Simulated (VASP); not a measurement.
**TiN: single point with LDA**

TiN:

```
Ti N
1.0
     0.00000    2.10500    2.10500
     2.10500    0.00000    2.10500
     2.10500    2.10500    0.00000
Ti N
1 1
Direct
  0.00000 0.00000 0.00000
  0.50000 0.50000 0.50000
```

```yaml
Program: VASP 6.6.1
Task: single point
Functional: LDA
Potentials_or_basis: VASP PAW LDA potentials, release 64 (Ti_sv, N)
Cutoff: 600 eV
k_mesh: 8 × 8 × 8
Occupations: gaussian, width 0.1 eV
Spin: no spin polarisation
```

* Pressure: -7.2 GPa
* Band gap on the k mesh: zero (an odd number of electrons rules out a gap without spin polarisation)

Levels at points of the mesh, in eV from the Fermi level:
```
           k point  band 7  band 8  band 9  band 10  band 11  band 12
(0.00, 0.00, 0.00)   -2.05   -2.05   -0.67    -0.67    -0.67     0.57
(0.50, 0.00, 0.00)   -5.61   -5.61    1.74     1.74     2.44     5.92
(0.50, 0.50, 0.00)   -3.23   -3.23   -3.21     1.68     2.47     2.47
```

Run time: 12 s on 1 thread of Intel(R) Xeon(R) Processor (Emerald Rapids), on a shared host, peak memory 0.13 GiB.

Caveat: the cell stands under tension; an odd number of electrons without spin polarisation forces a metal; a magnetic or distorted state may lie lower.
